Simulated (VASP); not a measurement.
# Ni (Fm-3m) in VASP: notebook, part 2 of 2

VASP 6.6.1.

### 3 Single point, PBE, collinear spin, ferromagnetic start

This run uses another cell than the first one, of 10.67 Å³/atom.

Contents of INCAR:

```
SYSTEM = Ni
ALGO = Normal
EDIFF = 1E-6
ENCUT = 600
GGA = PE
GGA_COMPAT = .False.
ISIF = 2
ISMEAR = 1
ISPIN = 2
LASPH = .True.
LCHARG = .False.
LMAXMIX = 4
LORBIT = 11
LREAL = .False.
LWAVE = .False.
MAGMOM = 1
NBANDS = 15
NELM = 200
PREC = Accurate
SIGMA = 0.2
```

Contents of KPOINTS:

```
k-points
0
Gamma
  13 13 13
  0 0 0
```

Contents of POSCAR:

```
Ni
1.0
    0.0000000000      1.7471281235      1.7471281235
    1.7471281235      0.0000000000      1.7471281235
    1.7471281235      1.7471281235      0.0000000000
Ni
1
Direct
    0.0000000000      0.0000000000      0.0000000000
```

Potentials or basis: VASP PAW PBE potentials, release 64 (Ni).

Started as:

```sh
$ cat potpaw_PBE.64/Ni/POTCAR > POTCAR
$ mpirun -np 1 vasp_std > vasp.out
```

OUTCAR:

```text
SYSTEM = Ni
   EDIFF = 1E-6
   ENCUT = 600
   GGA = PE
   ISIF = 2
   ISMEAR = 1
   ISPIN = 2
   LASPH = .True.
   LORBIT = 11
   LREAL = .False.
   NELM = 200
   PREC = Accurate

 ion  position               nearest neighbor table
   1  0.000  0.000  0.000-

  LATTYP: Found a face centered cubic cell.
 ALAT       =     3.4942562470

  Lattice vectors:

 A1 = (   0.0000000000,   1.7471281235,   1.7471281235)
 A2 = (   1.7471281235,   0.0000000000,   1.7471281235)
 A3 = (   1.7471281235,   1.7471281235,   0.0000000000)

Analysis of symmetry for initial positions (statically):
=====================================================================
 Subroutine PRICEL returns:
 Original cell was already a primitive cell.

 Routine SETGRP: Setting up the symmetry group for a
 face centered cubic supercell.

 Subroutine GETGRP returns: Found 48 space group operations
 (whereof 48 operations were pure point group operations)
 out of a pool of 48 trial point group operations.

The static configuration has the point symmetry O_h .

Analysis of symmetry for dynamics (positions and initial velocities):
=====================================================================
 Subroutine PRICEL returns:
 Original cell was already a primitive cell.

 Routine SETGRP: Setting up the symmetry group for a
 face centered cubic supercell.

 Subroutine GETGRP returns: Found 48 space group operations
 (whereof 48 operations were pure point group operations)
 out of a pool of 48 trial point group operations.

The dynamic configuration has the point symmetry O_h .

Analysis of structural, dynamic, and magnetic symmetry:
=====================================================================
 Subroutine PRICEL returns:
 Original cell was already a primitive cell.

 Routine SETGRP: Setting up the symmetry group for a
 face centered cubic supercell.
[... 159 lines left out ...]

 k-point     1 :       0.0000    0.0000    0.0000
  band No.  band energies     occupation
      1       0.5083      1.00000
      2       7.1744      1.00000
      3       7.1744      1.00000
      4       7.1744      1.00000
      5       8.3887      1.00000
      6       8.3887      1.00000
      7      33.5474      0.00000
      8      37.5681      0.00000
      9      37.5681      0.00000
     10      37.5681      0.00000
     11      40.5706      0.00000
     12      40.5706      0.00000
     13      40.5706      0.00000
     14      43.4889      0.00000
[... 403 lines left out ...]
      4       7.5960      1.00000
      5       9.0885      1.00017
      6      10.5117     -0.00000
      7      17.6905      0.00000
      8      28.6770      0.00000
      9      30.3991      0.00000
     10      32.5534      0.00000
     11      42.6054      0.00000
     12      42.8727      0.00000
     13      45.9092      0.00000
     14      49.1840      0.00000
     15      55.7149      0.00000

 [... further k-points ...]

 spin component 2

 k-point     1 :       0.0000    0.0000    0.0000
  band No.  band energies     occupation
      1       0.4798      1.00000
      2       7.9283      1.00000
      3       7.9283      1.00000
      4       7.9283      1.00000
      5       8.9678      1.00000
      6       8.9678      1.00000
      7      33.3977      0.00000
      8      37.5496      0.00000
      9      37.5496      0.00000
     10      37.5496      0.00000
     11      40.6805      0.00000
     12      40.6805      0.00000
     13      40.6805      0.00000
     14      43.3703      0.00000
[... 403 lines left out ...]
      4       8.2300      1.00000
      5       9.8379     -0.00297
      6      10.9765     -0.00000
      7      17.9602      0.00000
      8      28.7098      0.00000
      9      30.4779      0.00000
     10      32.6085      0.00000
     11      42.5862      0.00000
     12      42.9039      0.00000
     13      45.9643      0.00000
     14      49.3809      0.00000
     15      57.0896      0.00000

 [... further k-points ...]

------------------------ aborting loop because EDIFF is reached ----------------------------------------

  FORCE on cell =-STRESS in cart. coord.  units (eV):
  Direction    XX          YY          ZZ          XY          YZ          ZX
  --------------------------------------------------------------------------------------
  -------------------------------------------------------------------------------------
  Total        0.2671172      0.2671172      0.2671172     -0.0000000      0.0000000     -0.0000000
  in kB       40.1243666     40.1243666     40.1243666     -0.0000000      0.0000000     -0.0000000
  external PRESSURE =      40.1243666 kB  Pullay stress =       0.0000000 kB

 VOLUME and BASIS-vectors are now :
 -----------------------------------------------------------------------------
  energy-cutoff  :      600.00
  volume of cell :       10.67
      direct lattice vectors                 reciprocal lattice vectors
     0.000000000  1.747128124  1.747128124    -0.286183934  0.286183934  0.286183934
     1.747128124  0.000000000  1.747128124     0.286183934 -0.286183934  0.286183934
     1.747128124  1.747128124  0.000000000     0.286183934  0.286183934 -0.286183934

 POSITION                                       TOTAL-FORCE (eV/Angst)
 -----------------------------------------------------------------------------------
      0.00000      0.00000      0.00000        -0.000000      0.000000     -0.000000
 -----------------------------------------------------------------------------------
    total drift:                                0.000000      0.000000      0.000000

  FREE ENERGIE OF THE ION-ELECTRON SYSTEM (eV)
  ---------------------------------------------------
  free  energy   TOTEN  =        -5.4705358407 eV

  energy  without entropy=       -5.4695420889  energy(sigma->0) =       -5.47020459

 total charge

# of ion       s       p       d       tot
------------------------------------------
    1        0.506   0.515   8.324   9.346

 magnetization (x)

# of ion       s       p       d       tot
------------------------------------------
    1       -0.006  -0.024   0.665   0.636
```

OSZICAR:

```text
N       E                     dE             d eps       ncg     rms          rms(c)
DAV:   1     0.357985319737E+02    0.35799E+02   -0.46877E+03  5349   0.961E+02
DAV:   2    -0.479246398197E+01   -0.40591E+02   -0.37543E+02  5614   0.175E+02
DAV:   3    -0.647711708072E+01   -0.16847E+01   -0.16730E+01  6216   0.339E+01
DAV:   4    -0.648723448598E+01   -0.10117E-01   -0.10116E-01  6181   0.254E+00
DAV:   5    -0.648734288360E+01   -0.10840E-03   -0.10840E-03  6305   0.243E-01    0.101E+01
DAV:   6    -0.579231180587E+01    0.69503E+00   -0.12957E+01  7294   0.401E+01    0.574E+00
DAV:   7    -0.548875320210E+01    0.30356E+00   -0.21951E+00  6709   0.149E+01    0.197E+00
DAV:   8    -0.547335263448E+01    0.15401E-01   -0.23293E-02  6449   0.107E+00    0.951E-01
DAV:   9    -0.547100068003E+01    0.23520E-02   -0.17686E-03  8368   0.255E-01    0.245E-01
DAV:  10    -0.547053917528E+01    0.46150E-03   -0.40872E-04  8346   0.104E-01    0.351E-02
DAV:  11    -0.547053474842E+01    0.44269E-05   -0.17217E-05  7887   0.240E-02    0.325E-02
DAV:  12    -0.547053577732E+01   -0.10289E-05   -0.13428E-06  5659   0.840E-03    0.251E-03
DAV:  13    -0.547053584070E+01   -0.63378E-07   -0.94174E-08  3976   0.287E-03
   1 F= -.54705358E+01 E0= -.54702046E+01  d E =-.993752E-03  mag=     0.6261
```

Wall time 36 s (1 thread of Intel Xeon 8481C, shared host); peak memory 0.15 GiB.

What came out:

```yaml
Free_energy: -5.4705 eV
Pressure: 4.0 GPa
Net_moment: 0.63 μB per cell
Site_moments: Ni +0.64 μB
Valence_electrons_inside_the_program's_atomic_spheres: Ni 9.35
```

Caveat: the cell stands under pressure.
